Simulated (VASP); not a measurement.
Al, 25 atoms in the cell. The cell holds a slab with vacuum, 25 atoms: a = 5.632 Å, b = 7.965 Å, c = 26.041 Å, α = 90.00°, β = 90.00°, γ = 90.00°. 

```yaml
Program: VASP 6.6.1
Task: single point
Functional: PBE
Dispersion: D3(BJ)
Potentials_or_basis: VASP PAW PBE potentials, release 64 (Al)
Cutoff: 400 eV
k_mesh: 5 × 4 × 1
Occupations: gaussian, width 0.1 eV
Spin: no spin polarisation
Dipole_correction: yes
Further_INCAR_settings: ALGO = Normal; EDIFF = 1e-06; NBANDS = 56; NELMDL = -8
```

Potentials or basis: VASP PAW PBE potentials, release 64 (Al).

Command:

```console
$ cat potpaw_PBE.64/Al/POTCAR > POTCAR
$ mpirun -np 1 vasp_std > vasp.out
```

Hardware: 1 thread of Oxide Virtual Turin-like Processor, with other jobs on the host.

How long does it take, and how much memory?

Run time: 24 min on 1 thread of Oxide Virtual Turin-like Processor, on a shared host, peak memory 0.82 GiB. Counts: scf iterations 31, k points 9.
